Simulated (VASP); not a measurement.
# Sn3PbS4 (Cm) in VASP: single point with PBE

Aim: the single point of Sn3PbS4 with PBE.

Program: VASP 6.6.1. These are calculated values, not measurements. Logs are shortened: lines on timing, memory, paths and dates and some standing lists are left out, and cuts for length are marked.

### Step 1. The cell of the first run

Symmetry: Cm, No. 8, monoclinic system. Conventional cell: a = 12.451 Å, b = 8.283 Å, c = 4.201 Å, α = 90.00°, β = 107.05°, γ = 90.00°. Within 3.4 Å of Sn (site symmetry 1) lie 5 S at 2.59 to 3.19 Å. Within 3.5 Å of Sn (site symmetry m) lie 5 S at 2.62 to 3.00 Å. Within 3.8 Å of Pb (site symmetry m) lie 6 S at 2.74 to 3.76 Å and 2 Sn at 3.69 Å. Within 3.4 Å of S (site symmetry 1) lie 3 Sn at 2.59 to 3.00 Å and 2 Pb at 2.97 to 3.03 Å. S (site symmetry m) has 5 Sn at 2.62 to 3.19 Å within 3.5 Å. Within 3.6 Å of S (site symmetry m) lie 4 Sn at 2.74 to 3.15 Å and 1 Pb at 2.74 Å.

### Step 2. Single point, PBE

The input, POSCAR:

```
Sn3PbS4
1.0
    6.2252868000     -4.1416400000      0.0000000000
    6.2252868000      4.1416400000      0.0000000000
   -1.2320641000      0.0000000000      4.0163001000
Sn Pb S
3 1 4
Direct
    0.9897060000      0.4968690000      0.0608930000
    0.0041030000      0.0041030000      0.3908560000
    0.4968690000      0.9897060000      0.0608930000
    0.4954390000      0.4954390000      0.3932280000
    0.2716430000      0.7816110000      0.9313800000
    0.2241470000      0.2241470000      0.6141240000
    0.7253800000      0.7253800000      0.6148270000
    0.7816110000      0.2716430000      0.9313800000
```

The input, INCAR.step1:

```
PREC = Accurate
ENCUT = 400
EDIFF = 1E-6
ISMEAR = 0
SIGMA = 0.02
LREAL = False
LASPH = True
NELM = 120
ALGO = Normal
ISIF = 2
LWAVE = False
LCHARG = True
GGA = PE
NBANDS = 50
GGA_COMPAT = False
NEDOS = 2001
LORBIT = 11
```

The input, KPOINTS.step1:

```
Automatic mesh
0
Gamma
  4 4 8
```

The input, INCAR.step2:

```
PREC = Accurate
ENCUT = 400
EDIFF = 1E-6
ISMEAR = -5
SIGMA = 0.02
LREAL = False
LASPH = True
NELM = 120
ALGO = Normal
ISIF = 2
LWAVE = False
LCHARG = False
GGA = PE
LORBIT = 11
NBANDS = 50
NEDOS = 2001
ICHARG = 11
GGA_COMPAT = False
```

The input, KPOINTS.step2:

```
Automatic mesh
0
Gamma
  6 6 12
```

Potentials or basis: VASP PAW PBE potentials, release 64 (Sn_d, Pb_d, S).

Run with:

```bash
> cat potpaw_PBE.64/Sn_d/POTCAR potpaw_PBE.64/Pb_d/POTCAR potpaw_PBE.64/S/POTCAR > POTCAR
> cp INCAR.step1 INCAR
> cp KPOINTS.step1 KPOINTS
> mpirun -np 1 vasp_std > vasp.out
> cp INCAR.step2 INCAR
> cp KPOINTS.step2 KPOINTS
> mpirun -np 1 vasp_std > vasp.out
```

OUTCAR:

```text
PREC = Accurate
   ENCUT = 400
   EDIFF = 1E-6
   ISMEAR = -5
   LREAL = False
   LASPH = True
   NELM = 120
   ISIF = 2
   GGA = PE
   LORBIT = 11
   ICHARG = 11

 ion  position               nearest neighbor table
   1  0.990  0.497  0.061-   8 2.59   7 2.74   6 2.78   7 3.15   6 3.19   4 3.69   2 3.74
   2  0.004  0.004  0.391-   6 2.62   5 2.87   8 2.87   8 3.00   5 3.00   1 3.74   3 3.74
   3  0.497  0.990  0.061-   5 2.59   7 2.74   6 2.78   7 3.15   6 3.19   4 3.69   2 3.74
   4  0.495  0.495  0.393-   7 2.74   5 2.97   8 2.97   8 3.03   5 3.03   3 3.69   1 3.69
   5  0.272  0.782  0.931-   3 2.59   2 2.87   4 2.97   2 3.00   4 3.03
   6  0.224  0.224  0.614-   2 2.62   1 2.78   3 2.78   1 3.19   3 3.19
   7  0.725  0.725  0.615-   1 2.74   3 2.74   4 2.74   1 3.15   3 3.15
   8  0.782  0.272  0.931-   1 2.59   2 2.87   4 2.97   2 3.00   4 3.03

  LATTYP: Found a base centered monoclinic cell.
 ALAT       =    12.4505736000
 B/A-ratio  =     0.6652930432
 C/A-ratio  =     0.3374165388
 COS(beta)  =    -0.2932767110

  Lattice vectors:

 A1 = (   6.2252868000,  -4.1416400000,   0.0000000000)
 A2 = (   6.2252868000,   4.1416400000,   0.0000000000)
 A3 = (  -1.2320641000,   0.0000000000,   4.0163001000)

Analysis of symmetry for initial positions (statically):
=====================================================================
 Subroutine PRICEL returns:
 Original cell was already a primitive cell.

 Routine SETGRP: Setting up the symmetry group for a
 base centered monoclinic supercell.

 Subroutine GETGRP returns: Found  2 space group operations
 (whereof  2 operations were pure point group operations)
 out of a pool of  4 trial point group operations.

The static configuration has the point symmetry C_1h.

Analysis of symmetry for dynamics (positions and initial velocities):
=====================================================================
 Subroutine PRICEL returns:
 Original cell was already a primitive cell.

 Routine SETGRP: Setting up the symmetry group for a
 base centered monoclinic supercell.

 Subroutine GETGRP returns: Found  2 space group operations
 (whereof  2 operations were pure point group operations)
 out of a pool of  4 trial point group operations.

The dynamic configuration has the point symmetry C_1h.

 Subroutine INISYM returns: Found  2 space group operations
 (whereof  2 operations are pure point group operations),
 and found     1 'primitive' translations

----------------------------------------------------------------------------------------

                                     Primitive cell

  volume of cell :     207.1037

  direct lattice vectors                    reciprocal lattice vectors
     6.225286800 -4.141640000  0.000000000     0.080317585 -0.120725123  0.024638700
     6.225286800  4.141640000  0.000000000     0.080317585  0.120725123  0.024638700
    -1.232064100  0.000000000  4.016300100     0.000000000  0.000000000  0.248985378

  length of vectors
     7.477123620  7.477123620  4.201029450     0.147080030  0.147080030  0.248985378

  position of ions in fractional coordinates (direct lattice)
     0.989706000  0.496869000  0.060893000
     0.004103000  0.004103000  0.390856000
     0.496869000  0.989706000  0.060893000
     0.495439000  0.495439000  0.393228000
     0.271643000  0.781611000  0.931380000
     0.224147000  0.224147000  0.614124000
     0.725380000  0.725380000  0.614827000
     0.781611000  0.271643000  0.931380000

  ion indices of the primitive-cell ions
   primitive index   ion index
                 1           1
                 2           2
                 3           3
                 4           4
                 5           5
                 6           6
                 7           7
                 8           8

----------------------------------------------------------------------------------------

 KPOINTS: Automatic mesh

Automatic generation of k-mesh.
 Grid dimensions read from file:
 generate k-points for:    6    6   12

 Generating k-lattice:

  Cartesian coordinates                     Fractional coordinates (reciprocal lattice)
     0.013386264 -0.020120854  0.004106450     0.166666667  0.000000000 -0.000000000
     0.013386264  0.020120854  0.004106450     0.000000000  0.166666667 -0.000000000
     0.000000000  0.000000000  0.020748782     0.000000000  0.000000000  0.083333333

  Length of vectors
     0.024513338  0.024513338  0.020748782

  Shift w.r.t. Gamma in fractional coordinates (k-lattice)
     0.000000000  0.000000000  0.000000000

 TETIRR: Found    648 inequivalent tetrahedra from     2592

 Subroutine IBZKPT returns following result:
 ===========================================

 Found    131 irreducible k-points:

 Following reciprocal coordinates:
            Coordinates               Weight
  0.000000  0.000000  0.000000      1.000000
  0.166667 -0.000000  0.000000      4.000000
  0.333333 -0.000000  0.000000      4.000000
  0.500000 -0.000000  0.000000      2.000000
  0.166667  0.166667  0.000000      2.000000
  0.333333  0.166667 -0.000000      4.000000
[... 16 lines left out ...]
 -0.333333  0.166667  0.083333      4.000000
 -0.166667  0.166667  0.083333      4.000000
 [... further k-points ...]
   k-points           NKPTS =    131   k-points in BZ     NKDIM =    131   number of bands    NBANDS=     50
   number of dos      NEDOS =   2001   number of ions     NIONS =      8
   total plane-waves  NPLWV =  70000
   dimension x,y,z NGX =    50 NGY =   50 NGZ =   28
   dimension x,y,z NGXF=   100 NGYF=  100 NGZF=   56
   ions per type =               3   1   4
   NGX,Y,Z   is equivalent  to a cutoff of  11.12, 11.12, 11.08 a.u.
   NGXF,Y,Z  is equivalent  to a cutoff of  22.23, 22.23, 22.16 a.u.
 SYSTEM =  unknown system
   PREC   = accura    normal or accurate (medium, high low for compatibility)
   ISTART =      0    job   : 0-new  1-cont  2-samecut
   ICHARG =     11    charge: 1-file 2-atom 10-const
   ISPIN  =      1    spin polarized calculation?
   LNONCOLLINEAR =      F non collinear calculations
   LSORBIT =      F    spin-orbit coupling
   LASPH  =      T    aspherical Exc in radial PAW
   ENCUT  =  400.0 eV  29.40 Ry    5.42 a.u.  12.19 12.19  6.85*2*pi/ulx,y,z
   NELM   =    120;   NELMIN=  2; NELMDL=  0     # of ELM steps
   EDIFF  = 0.1E-05   stopping-criterion for ELM
   LREAL  =      F    real-space projection
   EDIFFG = 0.1E-04   stopping-criterion for IOM
   NSW    =      0    number of steps for IOM
   IBRION =     -1    ionic relax: 0-MD 1-quasi-New 2-CG
   NFREE  =      0    steps in history (QN), initial steepest desc. (CG)
   ISIF   =      2    stress and relaxation
   ISYM   =      2    0-nonsym 1-usesym 2-fastsym
   POTIM  = 0.5000    time-step for ionic-motion
   TEBEG  =    0.0;   TEEND  =   0.0 temperature during run
   PSTRESS=    0.0 pullay stress
   NELECT =      80.0000    total number of electrons
   NUPDOWN=      -1.0000    fix difference up-down
   EMIN   =  10.00;   EMAX   =-10.00  energy-range for DOS
   EFERMI =   0.00;   METHOD = LEGACY
   ISMEAR =    -5;   SIGMA  =   0.02  broadening in eV -4-tet -1-fermi 0-gaus
   EFERMI_NEDOS =   21; number of points for ismear=-14 and -15
   IALGO  =     38    algorithm
   IMIX   =      4    mixing-type and parameters
     AMIX     =   0.40;   BMIX     =  1.00
     AMIX_MAG =   1.60;   BMIX_MAG =  1.00
  volume/ion in A,a.u.               =      25.89       174.70
  Fermi-wavevector in a.u.,A,eV,Ry     =   1.192273  2.253068 19.340869  1.421514
  Thomas-Fermi vector in A             =   2.328315
   LORBIT       =     11    0 simple, 1 ext, 2 COOP (PROOUT), +10 PAW based schemes
   GGA     = PE    functional components
   LHFCALC =     F    Hartree Fock is set to
   AEXX    =    0.0000 exact exchange contribution
   IVDW    =     0    specifies the selected vdW correction
   LEPSILON=     F    determine dielectric tensor
   LRPA    =     F    only Hartree local field effects (RPA)
 non-spin polarized calculation
 Fermi weights with tetrahedron method with Bloechl corrections
  energy-cutoff  :      400.00
  volume of cell :      207.10
 maximum number of plane-waves:      3797
 NGX is ok and might be reduce to    50

 number of electron      79.9999995 magnetization

 Free energy of the ion-electron system (eV)
  ---------------------------------------------------
  ext. energy  EPLUGINS =         0.00000000
  ---------------------------------------------------
  free energy    TOTEN  =       -35.20903477 eV

  energy without entropy =      -35.20903477  energy(sigma->0) =      -35.20903477

 E-fermi :   5.4899     XC(G=0):  -9.5658

 val. band max:        5.4774612051   @ k =   0.3333   0.3333   0.4167
 cond. band min:       6.0822374861   @ k =   0.5000   0.5000   0.0000
 fundamental gap:      0.6047762810
 Fermi energy:         5.4899445371

 k-point     1 :       0.0000    0.0000    0.0000
  band No.  band energies     occupation
      1     -15.7699      2.00000
      2     -15.7665      2.00000
      3     -15.7360      2.00000
      4     -15.7226      2.00000
      5     -15.7205      2.00000
      6     -15.7167      2.00000
[... 42 lines left out ...]
     49       9.9686      0.00000
     50      10.5704      0.00000

 k-point     2 :       0.1667   -0.0000    0.0000
  band No.  band energies     occupation
      1     -15.7699      2.00000
      2     -15.7665      2.00000
      3     -15.7355      2.00000
      4     -15.7223      2.00000
      5     -15.7197      2.00000
      6     -15.7162      2.00000
[... 42 lines left out ...]
     49       9.6234      0.00000
     50       9.9217      0.00000

 k-point     3 :       0.3333   -0.0000    0.0000
  band No.  band energies     occupation
      1     -15.7699      2.00000
      2     -15.7667      2.00000
      3     -15.7345      2.00000
      4     -15.7216      2.00000
      5     -15.7181      2.00000
      6     -15.7153      2.00000
[... 42 lines left out ...]
     49       9.4665      0.00000
     50      10.0174      0.00000

 k-point     4 :       0.5000   -0.0000    0.0000
  band No.  band energies     occupation
      1     -15.7699      2.00000
      2     -15.7667      2.00000
      3     -15.7340      2.00000
      4     -15.7212      2.00000
      5     -15.7170      2.00000
      6     -15.7155      2.00000
[... 999 lines left out ...]
 k-point    23 :      -0.3333    0.1667    0.0833
  band No.  band energies     occupation
      1     -15.7691      2.00000
      2     -15.7676      2.00000
      3     -15.7339      2.00000
      4     -15.7214      2.00000
      5     -15.7171      2.00000
      6     -15.7157      2.00000
[... 42 lines left out ...]
     49      10.1181      0.00000
     50      10.1771      0.00000

 k-point    24 :      -0.1667    0.1667    0.0833
  band No.  band energies     occupation
      1     -15.7691      2.00000
      2     -15.7675      2.00000
      3     -15.7346      2.00000
      4     -15.7221      2.00000
      5     -15.7182      2.00000
      6     -15.7148      2.00000
[... 42 lines left out ...]
     49       9.7980      0.00000
     50      10.1093      0.00000

 [... further k-points ...]

------------------------ aborting loop because EDIFF is reached ----------------------------------------

  FORCE on cell =-STRESS in cart. coord.  units (eV):
  Direction    XX          YY          ZZ          XY          YZ          ZX
  --------------------------------------------------------------------------------------
  -------------------------------------------------------------------------------------
  Total       -0.0800908     -0.0711095     -0.0521997      0.0000000      0.0000000     -0.0142496
  in kB       -0.6195917     -0.5501107     -0.4038225      0.0000000      0.0000000     -0.1102368
  external PRESSURE =      -0.5245083 kB  Pullay stress =       0.0000000 kB

 VOLUME and BASIS-vectors are now :
 -----------------------------------------------------------------------------
  energy-cutoff  :      400.00
  volume of cell :      207.10
      direct lattice vectors                 reciprocal lattice vectors
     6.225286800 -4.141640000  0.000000000     0.080317585 -0.120725123  0.024638700
     6.225286800  4.141640000  0.000000000     0.080317585  0.120725123  0.024638700
    -1.232064100  0.000000000  4.016300100     0.000000000  0.000000000  0.248985378

 POSITION                                       TOTAL-FORCE (eV/Angst)
 -----------------------------------------------------------------------------------
      9.17933     -2.04115      0.24456        -0.001548     -0.002053     -0.001023
     -0.43047      0.00000      1.56979         0.004283      0.000000     -0.002991
      9.17933      2.04115      0.24456        -0.001548      0.002053     -0.001023
      5.68402      0.00000      1.57932         0.004814      0.000000     -0.003430
      5.40929      2.11210      3.74070        -0.005506     -0.002328      0.004873
      2.03412      0.00000      2.46651         0.002604      0.000000     -0.000364
      8.27389      0.00000      2.46933         0.002406      0.000000     -0.000915
      5.40929     -2.11210      3.74070        -0.005506      0.002328      0.004873
 -----------------------------------------------------------------------------------
    total drift:                                0.001074      0.000000      0.000928

  FREE ENERGIE OF THE ION-ELECTRON SYSTEM (eV)
  ---------------------------------------------------
  free  energy   TOTEN  =       -35.2090347750 eV

  energy  without entropy=      -35.2090347750  energy(sigma->0) =      -35.20903477

 total charge

# of ion       s       p       d       tot
------------------------------------------
    1        1.348   0.720  10.000  12.068
    2        1.374   0.660   9.998  12.032
    3        1.348   0.720  10.000  12.068
    4        1.461   0.526   9.843  11.830
    5        1.351   2.338   0.000   3.689
    6        1.353   2.332   0.000   3.685
    7        1.354   2.329   0.000   3.683
    8        1.351   2.338   0.000   3.689
--------------------------------------------------
tot         10.941  11.962  39.840  62.743
```

Run time: 21 min. Hardware: 1 thread of AMD EPYC 9755, shared host; peak memory 0.73 GiB.

What came out:

| Quantity | Value |
| --- | --- |
| Valence electrons inside the program's atomic spheres | Sn 12.07, 12.03 (each value once); Pb 11.83; S 3.69, 3.68 (each value once) |

Levels at points of the mesh, in eV from the valence-band top:
```
           k point  band 38  band 39  band 40  band 41  band 42  band 43
(0.00, 0.00, 0.00)    -1.07    -0.78    -0.53     1.60     1.65     2.53
(0.50, 0.00, 0.00)    -1.18    -0.73    -0.53     1.90     2.04     2.76
(0.50, 0.50, 0.00)    -0.75    -0.42    -0.37     0.60     1.19     1.41
(0.00, 0.00, 0.50)    -1.61    -0.72    -0.24     1.48     1.58     1.92
(0.50, 0.00, 0.50)    -1.50    -1.30    -1.28     1.70     1.72     3.02
(0.50, 0.50, 0.50)    -1.76    -0.80    -0.04     1.50     1.64     2.06
```

Caveat: spin-orbit coupling is left out, which moves the levels of the heavy elements.
